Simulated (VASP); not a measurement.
# BaMnGe (P4/nmm) in VASP: single point with PBEsol

Aim: the single point of BaMnGe with PBEsol.

Everything below comes from runs of VASP 6.6.1. Logs are shortened: lines on timing, memory, paths and dates and some standing lists are left out, and cuts for length are marked.

### Step 1. The cell of the first run

It takes space group P4/nmm (No. 129, tetragonal). The conventional cell has a = 4.418 Å, b = 4.418 Å, c = 7.651 Å, α = 90.00°, β = 90.00°, γ = 90.00°. Ba (site symmetry 4mm) has 4 Mn at 3.34 Å and 6 Ge at 3.38 to 3.91 Å and 8 Ba at 4.08 to 4.42 Å within 4.5 Å. Mn (site symmetry -4m2) has 4 Ge at 2.53 Å and 4 Mn at 3.12 Å and 4 Ba at 3.34 Å within 3.4 Å. Ge (site symmetry 4mm) has 4 Mn at 2.53 Å and 4 Ba at 3.38 Å within 3.4 Å.

### Step 2. Single point, PBEsol, collinear spin, ferromagnetic start

Input file INCAR:

```
  PREC = Accurate
  ENCUT = 520
  EDIFF = 1E-7
  ISMEAR = 0
  SIGMA = 0.1
  LREAL = False
  LASPH = True
  NELM = 150
  ALGO = Normal
  ISIF = 2
  LWAVE = False
  LCHARG = False
  ISPIN = 2
  MAGMOM = 0 0 4.25 4.25 0 0
  LORBIT = 11
  LMAXMIX = 4
  GGA = PS
  NBANDS = 50
```

Input file KPOINTS:

```
regular mesh
0
Gamma
  4 4 4
```

Input file POSCAR:

```
BaMnGe
1.0
    4.4181474997      0.0000000000      0.0000000000
    0.0000000000      4.4181474997      0.0000000000
    0.0000000000      0.0000000000      7.6514212352
Ba Mn Ge
2 2 2
Direct
    0.5000000000      0.0000000000      0.6718899099
    0.0000000000      0.5000000000      0.3281100901
    0.0000000000      0.0000000000      0.0000000000
    0.5000000000      0.5000000000      0.0000000000
    0.5000000000      0.0000000000      0.1609602850
    0.0000000000      0.5000000000      0.8390397150
```

Potentials or basis: VASP PAW PBE potentials, release 64 (Ba_sv, Mn_pv, Ge_d).

Command:

```console
cat potpaw_PBE.64/Ba_sv/POTCAR potpaw_PBE.64/Mn_pv/POTCAR potpaw_PBE.64/Ge_d/POTCAR > POTCAR
mpirun -np 1 vasp_std > vasp.out
```

OUTCAR:

```text
PREC = Accurate
   ENCUT = 520
   EDIFF = 1E-7
   ISMEAR = 0
   LREAL = False
   LASPH = True
   NELM = 150
   ISIF = 2
   ISPIN = 2
   LORBIT = 11
   GGA = PS

 ion  position               nearest neighbor table
   1  0.500  0.000  0.672-   3 3.34   4 3.34   4 3.34   3 3.34   6 3.38   6 3.38   6 3.38   6 3.38
                             5 3.74   2 4.08   2 4.08   2 4.08   2 4.08
   2  0.000  0.500  0.328-   3 3.34   4 3.34   3 3.34   4 3.34   5 3.38   5 3.38   5 3.38   5 3.38
                             6 3.74   1 4.08   1 4.08   1 4.08   1 4.08
   3  0.000  0.000  0.000-   5 2.53   6 2.53   6 2.53   5 2.53   4 3.12   4 3.12   4 3.12   4 3.12
                             1 3.34   2 3.34   2 3.34   1 3.34
   4  0.500  0.500  0.000-   5 2.53   6 2.53   5 2.53   6 2.53   3 3.12   3 3.12   3 3.12   3 3.12
                             2 3.34   1 3.34   2 3.34   1 3.34
   5  0.500  0.000  0.161-   3 2.53   4 2.53   4 2.53   3 2.53   2 3.38   2 3.38   2 3.38   2 3.38
                             1 3.74
   6  0.000  0.500  0.839-   3 2.53   4 2.53   3 2.53   4 2.53   1 3.38   1 3.38   1 3.38   1 3.38
                             2 3.74

  LATTYP: Found a simple tetragonal cell.
 ALAT       =     4.4181474997
 C/A-ratio  =     1.7318166122

  Lattice vectors:

 A1 = (   4.4181474997,   0.0000000000,   0.0000000000)
 A2 = (   0.0000000000,   4.4181474997,   0.0000000000)
 A3 = (   0.0000000000,   0.0000000000,   7.6514212352)

Analysis of symmetry for initial positions (statically):
=====================================================================
 Subroutine PRICEL returns:
 Original cell was already a primitive cell.

 Routine SETGRP: Setting up the symmetry group for a
 simple tetragonal supercell.

 Subroutine GETGRP returns: Found 16 space group operations
 (whereof  8 operations were pure point group operations)
 out of a pool of 16 trial point group operations.

The static configuration has the point symmetry D_2d.
 The point group associated with its full space group is D_4h.

Analysis of symmetry for dynamics (positions and initial velocities):
=====================================================================
 Subroutine PRICEL returns:
 Original cell was already a primitive cell.

 Routine SETGRP: Setting up the symmetry group for a
 simple tetragonal supercell.

 Subroutine GETGRP returns: Found 16 space group operations
 (whereof  8 operations were pure point group operations)
 out of a pool of 16 trial point group operations.

The dynamic configuration has the point symmetry D_2d.
 The point group associated with its full space group is D_4h.

Analysis of structural, dynamic, and magnetic symmetry:
=====================================================================
 Subroutine PRICEL returns:
 Original cell was already a primitive cell.

 Routine SETGRP: Setting up the symmetry group for a
 simple tetragonal supercell.

 Subroutine GETGRP returns: Found 16 space group operations
 (whereof  8 operations were pure point group operations)
 out of a pool of 16 trial point group operations.

The overall configuration has the point symmetry D_2d.
 The point group associated with its full space group is D_4h.

 Subroutine INISYM returns: Found 16 space group operations
 (whereof  8 operations are pure point group operations),
 and found     1 'primitive' translations

----------------------------------------------------------------------------------------

                                     Primitive cell

  volume of cell :     149.3560

  direct lattice vectors                    reciprocal lattice vectors
     4.418147500  0.000000000  0.000000000     0.226339207  0.000000000  0.000000000
     0.000000000  4.418147500  0.000000000     0.000000000  0.226339207  0.000000000
     0.000000000  0.000000000  7.651421235     0.000000000  0.000000000  0.130694673

  length of vectors
     4.418147500  4.418147500  7.651421235     0.226339207  0.226339207  0.130694673

  position of ions in fractional coordinates (direct lattice)
     0.500000000  0.000000000  0.671889910
     0.000000000  0.500000000  0.328110090
     0.000000000  0.000000000  0.000000000
     0.500000000  0.500000000  0.000000000
     0.500000000  0.000000000  0.160960285
[... 56 lines left out ...]
  0.500000  0.500000  0.500000      1.000000
   k-points           NKPTS =     18   k-points in BZ     NKDIM =     18   number of bands    NBANDS=     50
   number of dos      NEDOS =    301   number of ions     NIONS =      6
   total plane-waves  NPLWV =  77760
   dimension x,y,z NGX =    36 NGY =   36 NGZ =   60
   dimension x,y,z NGXF=    72 NGYF=   72 NGZF=  120
   ions per type =               2   2   2
   NGX,Y,Z   is equivalent  to a cutoff of  13.55, 13.55, 13.04 a.u.
   NGXF,Y,Z  is equivalent  to a cutoff of  27.09, 27.09, 26.07 a.u.
 SYSTEM =  unknown system
   PREC   = accura    normal or accurate (medium, high low for compatibility)
   ISTART =      0    job   : 0-new  1-cont  2-samecut
   ICHARG =      2    charge: 1-file 2-atom 10-const
   ISPIN  =      2    spin polarized calculation?
   LNONCOLLINEAR =      F non collinear calculations
   LSORBIT =      F    spin-orbit coupling
   LASPH  =      T    aspherical Exc in radial PAW
   ENCUT  =  520.0 eV  38.22 Ry    6.18 a.u.   8.21  8.21 14.23*2*pi/ulx,y,z
   NELM   =    150;   NELMIN=  2; NELMDL= -5     # of ELM steps
   EDIFF  = 0.1E-06   stopping-criterion for ELM
   LREAL  =      F    real-space projection
   EDIFFG = 0.1E-05   stopping-criterion for IOM
   NSW    =      0    number of steps for IOM
   IBRION =     -1    ionic relax: 0-MD 1-quasi-New 2-CG
   NFREE  =      0    steps in history (QN), initial steepest desc. (CG)
   ISIF   =      2    stress and relaxation
   ISYM   =      2    0-nonsym 1-usesym 2-fastsym
   POTIM  = 0.5000    time-step for ionic-motion
   TEBEG  =    0.0;   TEEND  =   0.0 temperature during run
   PSTRESS=    0.0 pullay stress
   NELECT =      74.0000    total number of electrons
   NUPDOWN=      -1.0000    fix difference up-down
   EMIN   =  10.00;   EMAX   =-10.00  energy-range for DOS
   EFERMI =   0.00;   METHOD = LEGACY
   ISMEAR =     0;   SIGMA  =   0.10  broadening in eV -4-tet -1-fermi 0-gaus
   EFERMI_NEDOS =   21; number of points for ismear=-14 and -15
   IALGO  =     38    algorithm
   IMIX   =      4    mixing-type and parameters
     AMIX     =   0.40;   BMIX     =  1.00
     AMIX_MAG =   1.60;   BMIX_MAG =  1.00
  volume/ion in A,a.u.               =      24.89       167.98
  Fermi-wavevector in a.u.,A,eV,Ry     =   1.295422  2.447992 22.832179  1.678118
  Thomas-Fermi vector in A             =   2.426943
   LORBIT       =     11    0 simple, 1 ext, 2 COOP (PROOUT), +10 PAW based schemes
   GGA     = PS    functional components
   LHFCALC =     F    Hartree Fock is set to
   AEXX    =    0.0000 exact exchange contribution
   IVDW    =     0    specifies the selected vdW correction
   LEPSILON=     F    determine dielectric tensor
   LRPA    =     F    only Hartree local field effects (RPA)
 spin polarized calculation
 Gauss-broadening in eV      SIGMA  =   0.10
  energy-cutoff  :      520.00
  volume of cell :      149.36
 maximum number of plane-waves:      4064
 NGX is ok and might be reduce to    36

 number of electron      73.9999999 magnetization       7.0012833

 Free energy of the ion-electron system (eV)
  ---------------------------------------------------
  ext. energy  EPLUGINS =         0.00000000
  ---------------------------------------------------
  free energy    TOTEN  =       -34.73203892 eV

  energy without entropy =      -34.69716442  energy(sigma->0) =      -34.71460167

 E-fermi :   4.7343     XC(G=0): -10.1671

 val. band max:        4.7286234784   @ k =   0.2500   0.2500   0.2500
 cond. band min:       4.7583670901   @ k =   0.2500   0.0000   0.5000
 fundamental gap:      0.0297436117
 Fermi energy:         4.7342890278

 spin component 1

 k-point     1 :       0.0000    0.0000    0.0000
  band No.  band energies     occupation
      1     -44.9028      1.00000
      2     -44.8965      1.00000
      3     -44.6879      1.00000
      4     -44.6879      1.00000
      5     -44.6565      1.00000
      6     -44.6565      1.00000
[... 925 lines left out ...]
     48      10.0277      0.00000
     49      10.2072      0.00000
 Fermi energy:         4.7342890278

 spin component 2

 k-point     1 :       0.0000    0.0000    0.0000
  band No.  band energies     occupation
      1     -41.3716      1.00000
      2     -41.3637      1.00000
      3     -41.3048      1.00000
      4     -41.3048      1.00000
      5     -41.2671      1.00000
      6     -41.2671      1.00000
[... 925 lines left out ...]
     48      10.0647      0.00000
     49      10.3627      0.00000
 [bands above 49 left out]

------------------------ aborting loop because EDIFF is reached ----------------------------------------

  FORCE on cell =-STRESS in cart. coord.  units (eV):
  Direction    XX          YY          ZZ          XY          YZ          ZX
  --------------------------------------------------------------------------------------
  -------------------------------------------------------------------------------------
  Total        0.4487131      0.4487131      0.2797760      0.0000000     -0.0000000      0.0000000
  in kB        4.8134539      4.8134539      3.0012246      0.0000000     -0.0000000      0.0000000
  external PRESSURE =       4.2093775 kB  Pullay stress =       0.0000000 kB

 VOLUME and BASIS-vectors are now :
 -----------------------------------------------------------------------------
  energy-cutoff  :      520.00
  volume of cell :      149.36
      direct lattice vectors                 reciprocal lattice vectors
     4.418147500  0.000000000  0.000000000     0.226339207  0.000000000  0.000000000
     0.000000000  4.418147500  0.000000000     0.000000000  0.226339207  0.000000000
     0.000000000  0.000000000  7.651421235     0.000000000  0.000000000  0.130694673

 POSITION                                       TOTAL-FORCE (eV/Angst)
 -----------------------------------------------------------------------------------
      2.20907      0.00000      5.14091         0.000000      0.000000     -0.050843
      0.00000      2.20907      2.51051        -0.000000      0.000000      0.050843
      0.00000      0.00000      0.00000        -0.000000     -0.000000      0.000000
      2.20907      2.20907      0.00000        -0.000000      0.000000      0.000000
      2.20907      0.00000      1.23157        -0.000000      0.000000     -0.035959
      0.00000      2.20907      6.41985        -0.000000     -0.000000      0.035959
 -----------------------------------------------------------------------------------
    total drift:                                0.000000      0.000000     -0.000000

  FREE ENERGIE OF THE ION-ELECTRON SYSTEM (eV)
  ---------------------------------------------------
  free  energy   TOTEN  =       -34.7320389207 eV

  energy  without entropy=      -34.6971644191  energy(sigma->0) =      -34.71460167

 total charge

# of ion       s       p       d       tot
------------------------------------------
    1        2.033   5.542   0.446   8.022
    2        2.033   5.542   0.446   8.022
    3        0.314   6.244   5.024  11.582
    4        0.314   6.244   5.024  11.582
    5        1.129   1.292  10.007  12.428
    6        1.129   1.292  10.007  12.428
--------------------------------------------------
tot          6.953  26.156  30.955  64.063

 magnetization (x)

# of ion       s       p       d       tot
------------------------------------------
    1       -0.004   0.010   0.033   0.040
    2       -0.004   0.010   0.033   0.040
    3        0.035   0.035   3.243   3.314
    4        0.035   0.035   3.243   3.314
    5       -0.009  -0.104   0.016  -0.097
    6       -0.009  -0.104   0.016  -0.097
--------------------------------------------------
tot          0.046  -0.118   6.585   6.512
```

It took 8.5 min on 1 thread of Intel Xeon (Emerald Rapids), shared host; peak memory 0.45 GiB.

Results:

| Property | Result |
| --- | --- |
| Free energy | -34.7320 eV |
| Pressure | 0.4 GPa |
| Largest force | 0.051 eV/Å |
| Net moment | 7.00 μB per cell |
| Site moments | Ba +0.04; Mn +3.31; Ge -0.10 μB |
| Valence electrons inside the program's atomic spheres | Ba 8.02; Mn 11.58; Ge 12.43 |

Forces on the atoms (eV/Å):
```
Ba   0.000  0.000 -0.051
Ba   0.000  0.000  0.051
Mn   0.000  0.000  0.000
Mn   0.000  0.000  0.000
Ge   0.000  0.000 -0.036
Ge   0.000  0.000  0.036
```

Caveat: the PAW data sets were made with another functional, which shifts forces and pressure a little; spin-orbit coupling is left out, which moves the levels of the heavy elements.
